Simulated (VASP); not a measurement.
# Al in VASP: notebook, part 2 of 2

VASP 6.6.1. Earlier steps stand in the parts before.

## (3) Single point, LDA

INCAR

```
SYSTEM = Al
PREC = Accurate
ENCUT = 520
EDIFF = 1E-6
ISMEAR = 0
SIGMA = 0.1
LREAL = .FALSE.
LASPH = .TRUE.
NELM = 60
ALGO = Normal
ISIF = 2
LWAVE = .FALSE.
LCHARG = .FALSE.
LDIPOL = .TRUE.
IDIPOL = 3
DIPOL = 0.5 0.5 0.331
NBANDS = 32
```

KPOINTS

```
Automatic mesh
0
G
  6 6 1
  0 0 0
```

POSCAR

```
Al
1.0
    5.6336864727      0.0000000000      0.0000000000
   -2.8168432363      4.8789156023      0.0000000000
    0.0000000000      0.0000000000     20.0321727095
Al
13
Direct
    0.3333333334      0.1666666667      0.1996787896
    0.3333333334      0.6666666667      0.1996787896
    0.8333333334      0.1666666667      0.1996787896
    0.8333333333      0.6666666667      0.1996787896
    0.1666666667      0.3333333333      0.3128097176
    0.1666666667      0.8333333333      0.3128097176
    0.6666666667      0.3333333333      0.3128097176
    0.6666666667      0.8333333333      0.3128097176
    0.0000000000      0.0000000000      0.4259234799
    0.0000000000      0.5000000000      0.4259234799
    0.5000000000      0.0000000000      0.4259234799
    0.5000000000      0.5000000000      0.4259234799
    0.0833333334      0.1666666667      0.5431072639
```

Potentials or basis: VASP PAW LDA potentials, release 64 (Al).

On the command line:

```sh
cat potpaw_LDA.64/Al/POTCAR > POTCAR
mpirun -np 1 vasp_std > vasp.out
```

OUTCAR:

```text
SYSTEM = Al
   PREC = Accurate
   ENCUT = 520
   EDIFF = 1E-6
   ISMEAR = 0
   LREAL = .FALSE.
   LASPH = .TRUE.
   NELM = 60
   ISIF = 2

 ion  position               nearest neighbor table
   1  0.333  0.167  0.200-   5 2.79   7 2.79   6 2.79   4 2.82   2 2.82   2 2.82   3 2.82   3 2.82
                             4 2.82
   2  0.333  0.667  0.200-   6 2.79   8 2.79   5 2.79   4 2.82   1 2.82   1 2.82   3 2.82   3 2.82
                             4 2.82
   3  0.833  0.167  0.200-   7 2.79   5 2.79   8 2.79   4 2.82   1 2.82   1 2.82   2 2.82   2 2.82
                             4 2.82
   4  0.833  0.667  0.200-   8 2.79   7 2.79   6 2.79   2 2.82   3 2.82   1 2.82   3 2.82   1 2.82
                             2 2.82
   5  0.167  0.333  0.313-   9 2.79  12 2.79  10 2.79   1 2.79   3 2.79   2 2.79   6 2.82   6 2.82
                             7 2.82   7 2.82   8 2.82   8 2.82
   6  0.167  0.833  0.313-  10 2.79  11 2.79   9 2.79   2 2.79   1 2.79   4 2.79   5 2.82   5 2.82
                             8 2.82   8 2.82   7 2.82   7 2.82
   7  0.667  0.333  0.313-  11 2.79  10 2.79  12 2.79   3 2.79   1 2.79   4 2.79   8 2.82   8 2.82
                             5 2.82   5 2.82   6 2.82   6 2.82
   8  0.667  0.833  0.313-  12 2.79   9 2.79  11 2.79   4 2.79   2 2.79   3 2.79   7 2.82   7 2.82
                             6 2.82   6 2.82   5 2.82   5 2.82
   9  0.000  0.000  0.426-  13 2.48   5 2.79   8 2.79   6 2.79  10 2.82  10 2.82  11 2.82  11 2.82
                            12 2.82  12 2.82
  10  0.000  0.500  0.426-   6 2.79   7 2.79   5 2.79   9 2.82   9 2.82  12 2.82  12 2.82  11 2.82
                            11 2.82  13 3.18
  11  0.500  0.000  0.426-   7 2.79   6 2.79   8 2.79  12 2.82  12 2.82   9 2.82   9 2.82  10 2.82
                            10 2.82
  12  0.500  0.500  0.426-   8 2.79   5 2.79   7 2.79  11 2.82  11 2.82  10 2.82  10 2.82   9 2.82
                             9 2.82  13 3.18
  13  0.083  0.167  0.543-   9 2.48  12 3.18  10 3.18

  LATTYP: Found a hexagonal cell.
 ALAT       =     5.6336864727
 C/A-ratio  =     3.5557840868

[... 186 lines left out ...]

 Free energy of the ion-electron system (eV)
  ---------------------------------------------------
  ext. energy  EPLUGINS =         0.00000000
  ---------------------------------------------------
  free energy    TOTEN  =       -49.96437782 eV

  energy without entropy =      -49.94705018  energy(sigma->0) =      -49.95571400

 E-fermi :   0.5003     XC(G=0):  -5.0750

 val. band max:        0.4861908161   @ k =   0.1667   0.1667   0.0000
 cond. band min:       0.5331489295   @ k =  -0.3333   0.1667   0.0000
 fundamental gap:      0.0469581133
 Fermi energy:         0.5003041881

 k-point     1 :       0.0000    0.0000    0.0000
  band No.  band energies     occupation
      1     -10.3167      2.00000
      2      -8.6238      2.00000
      3      -6.1403      2.00000
      4      -4.3925      2.00000
      5      -4.3063      2.00000
      6      -4.3008      2.00000
[... 431 lines left out ...]
     30       3.5347      0.00000
     31       3.8062      0.00000
 [bands above 31 left out]

------------------------ aborting loop because EDIFF is reached ----------------------------------------

 vacuum level on the upper side and lower side of the slab       (xc-potential included)        -0.161        -0.226

  FORCE on cell =-STRESS in cart. coord.  units (eV):
  Direction    XX          YY          ZZ          XY          YZ          ZX
  --------------------------------------------------------------------------------------
  -------------------------------------------------------------------------------------
  Total       -3.0860525     -3.0318448      1.0194903     -0.0000000      1.5693420      0.0000000
  in kB       -8.9798661     -8.8221311      2.9665360     -0.0000000      4.5665072      0.0000000
  external PRESSURE =      -4.9451537 kB  Pullay stress =       0.0000000 kB

 VOLUME and BASIS-vectors are now :
 -----------------------------------------------------------------------------
  energy-cutoff  :      520.00
  volume of cell :      550.61
      direct lattice vectors                 reciprocal lattice vectors
     5.633686473  0.000000000  0.000000000     0.177503666  0.102481789  0.000000000
    -2.816843236  4.878915602  0.000000000     0.000000000  0.204963578  0.000000000
     0.000000000  0.000000000 20.032172709     0.000000000  0.000000000  0.049919697

 POSITION                                       TOTAL-FORCE (eV/Angst)
 -----------------------------------------------------------------------------------
      1.40842      0.81315      4.00000        -0.041086      0.003395     -0.087736
      0.00000      3.25261      4.00000        -0.000000     -0.020178     -0.034518
      4.22526      0.81315      4.00000         0.041086      0.003395     -0.087736
      2.81684      3.25261      4.00000         0.000000      0.006234     -0.101139
      0.00000      1.62631      6.26626        -0.000000     -0.034614     -0.035288
     -1.40842      4.06576      6.26626        -0.008442      0.021638      0.065039
      2.81684      1.62631      6.26626        -0.000000     -0.065667      0.075928
      1.40842      4.06576      6.26626         0.008442      0.021638      0.065039
      0.00000      0.00000      8.53217        -0.000000     -0.465851     -0.847705
     -1.40842      2.43946      8.53217         0.057311     -0.061052      0.363399
      2.81684      0.00000      8.53217         0.000000      0.052642      0.259008
      1.40842      2.43946      8.53217        -0.057311     -0.061052      0.363399
      0.00000      0.81315     10.87962         0.000000      0.599471      0.002310
 -----------------------------------------------------------------------------------
    total drift:                                0.000000     -0.000023      0.000116

  FREE ENERGIE OF THE ION-ELECTRON SYSTEM (eV)
  ---------------------------------------------------
  free  energy   TOTEN  =       -49.9643778215 eV

  energy  without entropy=      -49.9470501834  energy(sigma->0) =      -49.95571400

 vacuum level on the upper side and lower side of the slab         4.550         4.482
```

OSZICAR:

```text
N       E                     dE             d eps       ncg     rms          rms(c)
DAV:   1     0.118486887075E+03    0.11849E+03   -0.11708E+04   832   0.856E+02
DAV:   2    -0.444271849592E+02   -0.16291E+03   -0.15585E+03  1120   0.146E+02
DAV:   3    -0.529662277141E+02   -0.85390E+01   -0.83162E+01  1048   0.329E+01
[... 17 lines left out ...]
DAV:  21    -0.499643621557E+02   -0.44005E-04   -0.46631E-06   912   0.464E-03    0.340E-03
DAV:  22    -0.499643703390E+02   -0.81833E-05   -0.70466E-07   880   0.211E-03    0.174E-03
DAV:  23    -0.499643755786E+02   -0.52396E-05   -0.79713E-07   848   0.234E-03    0.931E-04
DAV:  24    -0.499643776202E+02   -0.20416E-05   -0.39526E-07   856   0.175E-03    0.394E-04
DAV:  25    -0.499643778215E+02   -0.20133E-06   -0.63664E-08   712   0.967E-04
   1 F= -.49964378E+02 E0= -.49955714E+02  d E =-.173276E-01
```

Wall time 8.7 min (1 thread of Intel Xeon Platinum 8259CL at 2.50GHz (Skylake/Cascade Lake), shared host); peak memory 0.49 GiB.

What came out:

```
Free energy            : -49.9644 eV
Largest force          : 0.967 eV/Å
Band gap on the k mesh : zero (an odd number of electrons rules out a gap without spin polarisation)
```

Forces on the atoms (eV/Å):
```
Al  -0.041  0.003 -0.088
Al   0.000 -0.020 -0.035
Al   0.041  0.003 -0.088
Al   0.000  0.006 -0.101
Al   0.000 -0.035 -0.035
Al  -0.008  0.022  0.065
Al   0.000 -0.066  0.076
Al   0.008  0.022  0.065
Al   0.000 -0.466 -0.848
Al   0.057 -0.061  0.363
Al   0.000  0.053  0.259
Al  -0.057 -0.061  0.363
Al   0.000  0.599  0.002
```

## (4) Single point, LDA

INCAR

```
  PREC = Accurate
  ENCUT = 520
  EDIFF = 1E-7
  ISMEAR = 0
  SIGMA = 0.1
  LREAL = False
  LASPH = True
  NELM = 100
  ALGO = Normal
  ISIF = 2
  LWAVE = False
  LCHARG = False
  LDIPOL = True
  IDIPOL = 3
  DIPOL = 0.5 0.5 0.331
  NBANDS = 32
```

KPOINTS

```
Automatic mesh
0
Gamma
  6 6 1
```

POSCAR

```
Al
1.0
    5.6336864727      0.0000000000      0.0000000000
   -2.8168432363      4.8789156023      0.0000000000
    0.0000000000      0.0000000000     20.0321727095
Al
13
Direct
    0.3333333333      0.1666666667      0.1996787896
    0.3333333333      0.6666666666      0.1996787896
    0.8333333333      0.1666666666      0.1996787896
    0.8333333333      0.6666666666      0.1996787896
    0.1666666667      0.3333333333      0.3128097176
    0.1666666667      0.8333333334      0.3128097176
    0.6666666667      0.3333333333      0.3128097176
    0.6666666667      0.8333333333      0.3128097176
    0.0000000000      0.0000000000      0.4259234799
    0.0000000000      0.5000000000      0.4259234799
    0.5000000000      0.0000000000      0.4259234799
    0.5000000000      0.5000000000      0.4259234799
    0.1666666667      0.0833333333      0.5431072639
```

Potentials or basis: VASP PAW LDA potentials, release 64 (Al).

On the command line:

```sh
cat potpaw_LDA.64/Al/POTCAR > POTCAR
mpirun -np 1 vasp_std > vasp.out
```

OUTCAR:

```text
PREC = Accurate
   ENCUT = 520
   EDIFF = 1E-7
   ISMEAR = 0
   LREAL = False
   LASPH = True
   NELM = 100
   ISIF = 2

 ion  position               nearest neighbor table
   1  0.333  0.167  0.200-   5 2.79   6 2.79   7 2.79   2 2.82   3 2.82   4 2.82   3 2.82   4 2.82
                             2 2.82
   2  0.333  0.667  0.200-   5 2.79   6 2.79   8 2.79   1 2.82   4 2.82   4 2.82   3 2.82   3 2.82
                             1 2.82
   3  0.833  0.167  0.200-   7 2.79   8 2.79   5 2.79   1 2.82   4 2.82   4 2.82   2 2.82   2 2.82
                             1 2.82
   4  0.833  0.667  0.200-   8 2.79   7 2.79   6 2.79   1 2.82   3 2.82   3 2.82   2 2.82   2 2.82
                             1 2.82
   5  0.167  0.333  0.313-   9 2.79  12 2.79  10 2.79   1 2.79   2 2.79   3 2.79   6 2.82   7 2.82
                             7 2.82   8 2.82   8 2.82   6 2.82
   6  0.167  0.833  0.313-   9 2.79  11 2.79  10 2.79   1 2.79   2 2.79   4 2.79   5 2.82   8 2.82
                             7 2.82   8 2.82   7 2.82   5 2.82
   7  0.667  0.333  0.313-  11 2.79  10 2.79  12 2.79   3 2.79   4 2.79   1 2.79   6 2.82   8 2.82
                             8 2.82   5 2.82   5 2.82   6 2.82
   8  0.667  0.833  0.313-  12 2.79   9 2.79  11 2.79   4 2.79   3 2.79   2 2.79   6 2.82   7 2.82
                             7 2.82   5 2.82   5 2.82   6 2.82
   9  0.000  0.000  0.426-  13 2.48   6 2.79   5 2.79   8 2.79  10 2.82  10 2.82  11 2.82  11 2.82
                            12 2.82  12 2.82
  10  0.000  0.500  0.426-   7 2.79   5 2.79   6 2.79   9 2.82   9 2.82  12 2.82  12 2.82  11 2.82
[... 664 lines left out ...]
  Total       -3.1316837     -3.1614721      1.1770856      0.0257975      0.7442248      1.2890352
  in kB       -9.1126448     -9.1993237      3.4251104      0.0750661      2.1655623      3.7508640
  external PRESSURE =      -4.9622860 kB  Pullay stress =       0.0000000 kB

 VOLUME and BASIS-vectors are now :
 -----------------------------------------------------------------------------
  energy-cutoff  :      520.00
  volume of cell :      550.61
      direct lattice vectors                 reciprocal lattice vectors
     5.633686473  0.000000000  0.000000000     0.177503666  0.102481789  0.000000000
    -2.816843236  4.878915602  0.000000000     0.000000000  0.204963578  0.000000000
     0.000000000  0.000000000 20.032172709     0.000000000  0.000000000  0.049919697

 POSITION                                       TOTAL-FORCE (eV/Angst)
 -----------------------------------------------------------------------------------
      1.40842      0.81315      4.00000        -0.033560     -0.019376     -0.109257
      0.00000      3.25261      4.00000        -0.012933     -0.007467     -0.030536
      4.22526      0.81315      4.00000         0.010017      0.000345     -0.093367
      2.81684      3.25261      4.00000         0.005307      0.008503     -0.093367
      0.00000      1.62631      6.26626        -0.000341     -0.013666     -0.010074
     -1.40842      4.06576      6.26626        -0.012006      0.006538     -0.010074
      2.81684      1.62631      6.26626        -0.014806     -0.008548      0.058858
      1.40842      4.06576      6.26626         0.033780      0.019503      0.114608
      0.00000      0.00000      8.53217        -0.350991     -0.202645     -0.852682
     -1.40842      2.43946      8.53217         0.062322      0.035982      0.292629
      2.81684      0.00000      8.53217        -0.139211      0.030559      0.355191
      1.40842      2.43946      8.53217        -0.043140     -0.135840      0.355191
      0.70421      0.40658     10.87962         0.495562      0.286113      0.022881
 -----------------------------------------------------------------------------------
    total drift:                                0.000018      0.000011      0.000099

  FREE ENERGIE OF THE ION-ELECTRON SYSTEM (eV)
  ---------------------------------------------------
  free  energy   TOTEN  =       -49.9555925315 eV

  energy  without entropy=      -49.9388511073  energy(sigma->0) =      -49.94722182

 vacuum level on the upper side and lower side of the slab         4.573         4.480
```

OSZICAR:

```text
N       E                     dE             d eps       ncg     rms          rms(c)
DAV:   1     0.119479381644E+03    0.11948E+03   -0.11704E+04   832   0.856E+02
DAV:   2    -0.442569083260E+02   -0.16374E+03   -0.15667E+03  1104   0.146E+02
DAV:   3    -0.529471826287E+02   -0.86903E+01   -0.84742E+01  1056   0.330E+01
[... 18 lines left out ...]
DAV:  22    -0.499555843004E+02   -0.12928E-04   -0.13388E-06   936   0.248E-03    0.208E-03
DAV:  23    -0.499555896319E+02   -0.53315E-05   -0.70027E-07   936   0.204E-03    0.842E-04
DAV:  24    -0.499555921510E+02   -0.25191E-05   -0.43042E-07   928   0.171E-03    0.405E-04
DAV:  25    -0.499555924839E+02   -0.33289E-06   -0.78418E-08   896   0.935E-04    0.196E-04
DAV:  26    -0.499555925315E+02   -0.47546E-07   -0.15303E-08   696   0.491E-04
   1 F= -.49955593E+02 E0= -.49947222E+02  d E =-.167414E-01
```

stdout:

```text
POSCAR found type information on POSCAR Al
 POSCAR found :  1 types and      13 ions
 scaLAPACK will be used
 LDA part: xc-table for (Slater(with rela. corr.)+CA(PZ))
 , standard interpolation
 POSCAR, INCAR and KPOINTS ok, starting setup
 FFT: planning ... GRIDC
 FFT: planning ... GRID_SOFT
 FFT: planning ... GRID
 WAVECAR not read
 entering main loop
```

Wall time 8.8 min (1 thread of Intel Xeon Platinum 8259CL at 2.50GHz (Skylake/Cascade Lake), shared host); peak memory 0.5 GiB.

Results:

| Property | Result |
| --- | --- |
| Free energy | -49.9556 eV |
| Largest force | 0.944 eV/Å |
| Band gap on the k mesh | zero (an odd number of electrons rules out a gap without spin polarisation) |

Forces on the atoms (eV/Å):
```
Al  -0.034 -0.019 -0.109
Al  -0.013 -0.007 -0.031
Al   0.010  0.000 -0.093
Al   0.005  0.009 -0.093
Al   0.000 -0.014 -0.010
Al  -0.012  0.007 -0.010
Al  -0.015 -0.009  0.059
Al   0.034  0.020  0.115
Al  -0.351 -0.203 -0.853
Al   0.062  0.036  0.293
Al  -0.139  0.031  0.355
Al  -0.043 -0.136  0.355
Al   0.496  0.286  0.023
```

## (5) Overview

```csv
cell,gap on the mesh (eV),largest force (eV/Å)
"as given, atomic positions A",none,0.37
"as given, atomic positions B",none,0.97
"as given, atomic positions C",none,0.94
```

Alike in all rows: task single point; level LDA; potentials or basis VASP PAW LDA potentials, release 64 (Al); no spin polarisation; k mesh 6 × 6 × 1; cutoff (eV) 520; smearing gaussian 0.1 eV.

Absolute energies hang on the potentials; compare differences alone.

The gap in the log of VASP goes by the Fermi energy; the results here count the filled bands.